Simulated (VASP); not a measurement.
# SiO2 (I-43m) in VASP: electric field gradients with r2SCAN

Aim: the electric field gradients of SiO2 with r2SCAN.

All numbers are computed with VASP 6.6.1; they aren't measurements. Logs are shortened: lines on timing, memory, paths and dates and some standing lists are left out, and cuts for length are marked.

**1. The cell of the first run**

The structure is cubic, space group I-43m (No. 217). Conventional cell: a = 8.917 Å, b = 8.917 Å, c = 8.917 Å, α = 90.00°, β = 90.00°, γ = 90.00°. Within 2.1 Å of Si (site symmetry -4) lie 4 O at 1.61 Å. O (site symmetry m) has 2 Si at 1.61 Å within 2.1 Å.

**2. Electric field gradients, r2SCAN**

Contents of POSCAR:

```
SiO2
1.0
   -4.4584913300      4.4584913300      4.4584913300
    4.4584913300     -4.4584913300      4.4584913300
    4.4584913300      4.4584913300     -4.4584913300
Si O
6 12
Direct
    0.5000000000      0.7500000000      0.2500000000
    0.7500000000      0.5000000000      0.2500000000
    0.2500000000      0.7500000000      0.5000000000
    0.2500000000      0.5000000000      0.7500000000
    0.5000000000      0.2500000000      0.7500000000
    0.7500000000      0.2500000000      0.5000000000
    0.6626454000      0.3683574800      0.0000000000
    0.2942879200      0.6316425200      0.6316425200
    0.6626454000      0.0000000000      0.3683574800
    0.3683574800      0.6626454000      0.0000000000
    0.0000000000      0.6626454000      0.3683574800
    0.6316425200      0.2942879200      0.6316425200
    0.6316425200      0.6316425200      0.2942879200
    0.0000000000      0.3683574800      0.6626454000
    0.3683574800      0.0000000000      0.6626454000
    0.3373546000      0.3373546000      0.7057120800
    0.7057120800      0.3373546000      0.3373546000
    0.3373546000      0.7057120800      0.3373546000
```

Contents of INCAR.step1:

```
SYSTEM = SiO2
ALGO = Normal
EDIFF = 1E-4
ENCUT = 520
GGA = PE
ISMEAR = -1
LASPH = .True.
LCHARG = .False.
LREAL = Auto
LWAVE = .True.
NBANDS = 63
NELM = 100
PREC = Accurate
SIGMA = 0.01
```

Contents of INCAR.step2:

```
SYSTEM = SiO2
ALGO = Normal
EDIFF = 1E-8
ENCUT = 520
ISIF = 2
ISMEAR = -1
ISTART = 1
LASPH = .True.
LCHARG = .False.
LEFG = .True.
LMIXTAU = .True.
LREAL = Auto
LWAVE = .False.
METAGGA = R2SCAN
NBANDS = 63
NELM = 100
PREC = Accurate
SIGMA = 0.01
```

Contents of KPOINTS:

```
k-points
0
Gamma
  4 4 4
  0 0 0
```

Potentials or basis: VASP PAW PBE potentials, release 64 (Si, O).

Run with:

```console
$ cat potpaw_PBE.64/Si/POTCAR potpaw_PBE.64/O/POTCAR > POTCAR
$ cp INCAR.step1 INCAR
$ mpirun -np 1 vasp_std > vasp.out
$ cp INCAR.step2 INCAR
$ mpirun -np 1 vasp_std > vasp.out
```

OUTCAR:

```text
SYSTEM = SiO2
   EDIFF = 1E-8
   ENCUT = 520
   ISIF = 2
   ISMEAR = -1
   ISTART = 1
   LASPH = .True.
   LREAL = Auto
   METAGGA = R2SCAN
   NELM = 100
   PREC = Accurate

 ion  position               nearest neighbor table
   1  0.500  0.750  0.250-  18 1.61  10 1.61  13 1.61   9 1.61
   2  0.750  0.500  0.250-  17 1.61  11 1.61  13 1.61   7 1.61
   3  0.250  0.750  0.500-  15 1.61  18 1.61   8 1.61  11 1.61
   4  0.250  0.500  0.750-   8 1.61  10 1.61  14 1.61  16 1.61
   5  0.500  0.250  0.750-   7 1.61  12 1.61  15 1.61  16 1.61
   6  0.750  0.250  0.500-  14 1.61  17 1.61   9 1.61  12 1.61
   7  0.663  0.368  0.000-   2 1.61   5 1.61
   8  0.294  0.632  0.632-   3 1.61   4 1.61
   9  0.663  0.000  0.368-   1 1.61   6 1.61
  10  0.368  0.663  0.000-   1 1.61   4 1.61
  11  0.000  0.663  0.368-   2 1.61   3 1.61
  12  0.632  0.294  0.632-   5 1.61   6 1.61
  13  0.632  0.632  0.294-   1 1.61   2 1.61
  14  0.000  0.368  0.663-   6 1.61   4 1.61
  15  0.368  0.000  0.663-   3 1.61   5 1.61
  16  0.337  0.337  0.706-   4 1.61   5 1.61
  17  0.706  0.337  0.337-   2 1.61   6 1.61
  18  0.337  0.706  0.337-   1 1.61   3 1.61

  LATTYP: Found a body centered cubic cell.
 ALAT       =     8.9169826600

  Lattice vectors:

 A1 = (  -4.4584913300,   4.4584913300,   4.4584913300)
 A2 = (   4.4584913300,  -4.4584913300,   4.4584913300)
 A3 = (   4.4584913300,   4.4584913300,  -4.4584913300)

Analysis of symmetry for initial positions (statically):
=====================================================================
 Subroutine PRICEL returns:
 Original cell was already a primitive cell.

 Routine SETGRP: Setting up the symmetry group for a
 body centered cubic supercell.

 Subroutine GETGRP returns: Found 24 space group operations
 (whereof 24 operations were pure point group operations)
 out of a pool of 48 trial point group operations.

The static configuration has the point symmetry T_d .

Analysis of symmetry for dynamics (positions and initial velocities):
=====================================================================
 Subroutine PRICEL returns:
[... 683 lines left out ...]

------------------------ aborting loop because EDIFF is reached ----------------------------------------

  FORCE on cell =-STRESS in cart. coord.  units (eV):
  Direction    XX          YY          ZZ          XY          YZ          ZX
  --------------------------------------------------------------------------------------
  -------------------------------------------------------------------------------------
  Total        0.0082943      0.0082943      0.0082943     -0.0000000      0.0000000     -0.0000000
  in kB        0.0374860      0.0374860      0.0374860     -0.0000000      0.0000000     -0.0000000
  external PRESSURE =       0.0374860 kB  Pullay stress =       0.0000000 kB

 VOLUME and BASIS-vectors are now :
 -----------------------------------------------------------------------------
  energy-cutoff  :      520.00
  volume of cell :      354.51
      direct lattice vectors                 reciprocal lattice vectors
    -4.458491330  4.458491330  4.458491330     0.000000000  0.112145558  0.112145558
     4.458491330 -4.458491330  4.458491330     0.112145558  0.000000000  0.112145558
     4.458491330  4.458491330 -4.458491330     0.112145558  0.112145558  0.000000000

 POSITION                                       TOTAL-FORCE (eV/Angst)
 -----------------------------------------------------------------------------------
      2.22925      0.00000      4.45849         0.000000     -0.000000     -0.000000
      0.00000      2.22925      4.45849         0.000000     -0.000000     -0.000000
      4.45849      0.00000      2.22925         0.000000     -0.000000     -0.000000
      4.45849      2.22925      0.00000         0.000000     -0.000000     -0.000000
      2.22925      4.45849      0.00000         0.000000     -0.000000     -0.000000
      0.00000      4.45849      2.22925         0.000000     -0.000000     -0.000000
[... 10 lines left out ...]
     -0.13823      3.14641      3.14641        -0.021778     -0.007398     -0.007398
      3.14641     -0.13823      3.14641        -0.007398     -0.021778     -0.007398
 -----------------------------------------------------------------------------------
    total drift:                                0.000007      0.000007      0.000008

  FREE ENERGIE OF THE ION-ELECTRON SYSTEM (eV)
  ---------------------------------------------------
  free  energy   TOTEN  =      -178.5865900870 eV

  energy  without entropy=     -178.5865900870  energy(sigma->0) =     -178.58659009

 Electric field gradients (V/A^2)
---------------------------------------------------------------------
 ion       V_xx      V_yy      V_zz      V_xy      V_xz      V_yz
---------------------------------------------------------------------
   1      -7.499     3.750     3.750    -0.000    -0.000    -0.000
   2       3.750    -7.499     3.750    -0.000    -0.000    -0.000
   3       3.750     3.750    -7.499    -0.000    -0.000    -0.000
   4       3.750    -7.499     3.750    -0.000    -0.000    -0.000
   5      -7.499     3.750     3.750    -0.000    -0.000    -0.000
   6       3.750     3.750    -7.499    -0.000    -0.000    -0.000
[... 10 lines left out ...]
  17     -48.171    24.085    24.085     2.055     2.055   -67.557
  18      24.085   -48.171    24.085     2.055   -67.557     2.055
---------------------------------------------------------------------

 Electric field gradients after diagonalization (V/A^2)
 (convention: |V_zz| > |V_xx| > |V_yy|)
----------------------------------------------------------------------
 ion       V_xx      V_yy      V_zz     asymmetry (V_yy - V_xx)/ V_zz
----------------------------------------------------------------------
   1       3.750     3.750    -7.499       0.000
   2       3.750     3.750    -7.499       0.000
   3       3.750     3.750    -7.499       0.000
   4       3.750     3.750    -7.499       0.000
   5       3.750     3.750    -7.499       0.000
   6       3.750     3.750    -7.499       0.000
[... 10 lines left out ...]
  17     -49.559   -42.083    91.642       0.082
  18     -49.559   -42.083    91.642       0.082
----------------------------------------------------------------------

           NMR quadrupolar parameters

 Cq : quadrupolar parameter    Cq=e*Q*V_zz/h
 eta: asymmetry parameters     (V_yy - V_xx)/ V_zz
 Q  : nuclear electric quadrupole moment in mb (millibarn)
----------------------------------------------------------------------
 ion       Cq(MHz)       eta       Q (mb)
----------------------------------------------------------------------
   1      -0.018       0.000       1.000
   2      -0.018       0.000       1.000
   3      -0.018       0.000       1.000
   4      -0.018       0.000       1.000
   5      -0.018       0.000       1.000
   6      -0.018       0.000       1.000
[... 10 lines left out ...]
  17       0.222       0.082       1.000
  18       0.222       0.082       1.000
----------------------------------------------------------------------
```

OUTCAR.step1:

```text
SYSTEM = SiO2
   EDIFF = 1E-4
   ENCUT = 520
   GGA = PE
   ISMEAR = -1
   LASPH = .True.
   LREAL = Auto
   NELM = 100
[... 758 lines left out ...]
      0.00000      4.45849      2.22925         0.000000     -0.000000     -0.000000
[... 10 lines left out ...]
     -0.13823      3.14641      3.14641        -0.102471     -0.144633     -0.144633
      3.14641     -0.13823      3.14641        -0.144633     -0.102471     -0.144633
 -----------------------------------------------------------------------------------
    total drift:                                0.000001      0.000001      0.000001

  FREE ENERGIE OF THE ION-ELECTRON SYSTEM (eV)
  ---------------------------------------------------
  free  energy   TOTEN  =      -142.2597191956 eV

  energy  without entropy=     -142.2597191956  energy(sigma->0) =     -142.25971920
```

It took 9.4 min on 1 thread of Intel Xeon 6975P-C (Granite Rapids), shared host; peak memory 0.58 GiB.

What came out:

| Item | Value |
| --- | --- |
| Free energy | -178.5866 eV |
| Pressure | 0.0 GPa |
| Largest force | 0.024 eV/Å |
| Band gap on the k mesh | 6.31 eV |
| Largest electric field gradient by atom | Si -7.5; O +91.6 V/Å² |

Forces on the atoms (eV/Å):
```
Si   0.000  0.000  0.000
Si   0.000  0.000  0.000
Si   0.000  0.000  0.000
Si   0.000  0.000  0.000
Si   0.000  0.000  0.000
Si   0.000  0.000  0.000
O   -0.007  0.007  0.022
O   -0.022  0.007  0.007
O   -0.007  0.022  0.007
O    0.007 -0.007  0.022
O    0.022 -0.007  0.007
O    0.007 -0.022  0.007
O    0.007  0.007 -0.022
O    0.022  0.007 -0.007
O    0.007  0.022 -0.007
O   -0.007 -0.007 -0.022
O   -0.022 -0.007 -0.007
O   -0.007 -0.022 -0.007
```

Levels at points of the mesh, in eV from the valence-band top:
| k point | band 45 | band 46 | band 47 | band 48 | band 49 | band 50 | band 51 | band 52 |
| --- | --- | --- | --- | --- | --- | --- | --- | --- |
| (0.00, 0.00, 0.00) | -0.40 | -0.40 | -0.40 | 0.00 | 6.31 | 9.52 | 9.52 | 9.52 |
| (0.50, 0.00, 0.00) | -0.44 | -0.36 | -0.36 | -0.09 | 7.53 | 7.65 | 9.24 | 9.35 |
| (0.50, 0.50, 0.50) | -0.70 | -0.08 | -0.08 | -0.08 | 8.24 | 8.41 | 8.41 | 8.85 |

Electric field gradients, principal values (V/Å²):
```csv
atom,least,middle,greatest (by size)
1 Si,3.750,3.750,-7.499
2 Si,3.750,3.750,-7.499
3 Si,3.750,3.750,-7.499
4 Si,3.750,3.750,-7.499
5 Si,3.750,3.750,-7.499
6 Si,3.750,3.750,-7.499
7 O,-42.081,-49.561,91.641
8 O,-42.080,-49.560,91.640
9 O,-42.081,-49.561,91.641
10 O,-42.081,-49.561,91.641
11 O,-42.081,-49.561,91.641
12 O,-42.080,-49.560,91.640
13 O,-42.080,-49.560,91.640
14 O,-42.081,-49.561,91.641
15 O,-42.081,-49.561,91.641
16 O,-42.083,-49.559,91.642
17 O,-42.083,-49.559,91.642
18 O,-42.083,-49.559,91.642
```

Caveat: without QUAD_EFG the Cq values of the log hold for a quadrupole moment of 1 mb, not for the nuclei; the PAW data sets were made with another functional, which shifts forces and pressure a little. A k mesh can miss the band edges.
